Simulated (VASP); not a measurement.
Crystal: SiO2.

```
Si O
1.0
     4.98200    0.00000    0.00000
     0.00000    4.98200    0.00000
     0.00000    0.00000    6.96300
Si O
4 8
Direct
  0.79897 0.20103 0.75000
  0.70103 0.70103 0.50000
  0.20103 0.79897 0.25000
  0.29897 0.29897 0.00000
  0.10347 0.23989 0.82187
  0.26011 0.60347 0.07187
  0.89653 0.76011 0.32187
  0.73989 0.39653 0.57187
  0.60347 0.26011 0.92813
  0.76011 0.89653 0.67813
  0.39653 0.73989 0.42813
  0.23989 0.10347 0.17813
```

| Quantity | Value |
| --- | --- |
| Program | VASP 6.6.1 |
| Task | relaxation of cell and atoms |
| Functional | PBE |
| Dispersion | D4 |
| Potentials or basis | VASP PAW PBE potentials, release 64 (Si, O) |
| Cutoff | 600 eV |
| k mesh | 6 × 6 × 4 |
| Occupations | fermi-dirac, width 0.05 eV |
| Spin | no spin polarisation |

At the start: pressure 4.7 GPa; volume 14.40 Å³/atom.

**Question.** Where does the relaxation end?

**Answer.** Over 55 steps the energy falls by 10.8 meV/atom and the volume is 13.48 Å³/atom (-6.4 %); space group P4_12_12 (No. 92, to 0.1 Å) before and after.

Step by step:
```csv
step,energy change (eV),largest force (eV/Å),pressure (GPa),volume (Å³)
1,0.0000,0.4070,4.73,172.82
3,-0.0775,0.1670,0.08,177.24
5,-0.0687,0.4226,-0.60,177.84
7,-0.0811,0.0468,-0.14,177.27
9,-0.0876,0.0448,-0.57,176.36
11,-0.0908,0.0687,-0.10,175.33
13,-0.0920,0.1138,0.43,174.21
15,-0.0952,0.1063,0.54,173.37
17,-0.1022,0.2301,1.05,169.64
19,-0.1080,0.1770,0.77,168.78
21,-0.1106,0.2554,-0.59,164.92
23,-0.1146,0.1174,0.02,166.54
25,-0.1172,0.0877,-0.16,166.09
27,-0.1172,0.2816,-0.99,164.07
29,-0.1204,0.1740,-0.55,164.90
31,-0.1252,0.0789,-0.43,163.45
33,-0.1263,0.0611,-0.35,162.40
35,-0.1275,0.0479,0.05,161.79
37,-0.1279,0.0416,0.15,161.62
39,-0.1285,0.0943,0.37,161.11
41,-0.1291,0.0441,0.26,161.29
43,-0.1295,0.0584,-0.04,161.30
45,-0.1298,0.0120,0.05,161.32
47,-0.1299,0.0150,-0.02,161.41
49,-0.1300,0.0247,-0.09,161.57
51,-0.1300,0.0178,-0.04,161.59
53,-0.1301,0.0131,0.04,161.63
55,-0.1302,0.0072,0.05,161.71
```

Final structure:
```cif
data_structure
_symmetry_space_group_name_H-M 'P 1'
_symmetry_Int_Tables_number 1
_cell_length_a 4.8993
_cell_length_b 4.8993
_cell_length_c 6.7371
_cell_angle_alpha 90.000
_cell_angle_beta 90.000
_cell_angle_gamma 90.000
_cell_volume 161.71
loop_
_atom_site_label
_atom_site_type_symbol
_atom_site_fract_x
_atom_site_fract_y
_atom_site_fract_z
_atom_site_occupancy
Si1 Si 0.81472 0.18528 0.75000 1
Si2 Si 0.68528 0.68528 0.50000 1
Si3 Si 0.18528 0.81472 0.25000 1
Si4 Si 0.31472 0.31472 0.00000 1
O1 O 0.13371 0.23282 0.80635 1
O2 O 0.26718 0.63371 0.05635 1
O3 O 0.86629 0.76718 0.30635 1
O4 O 0.73282 0.36629 0.55635 1
O5 O 0.63371 0.26718 0.94365 1
O6 O 0.76718 0.86629 0.69365 1
O7 O 0.36629 0.73282 0.44365 1
O8 O 0.23282 0.13371 0.19365 1
```
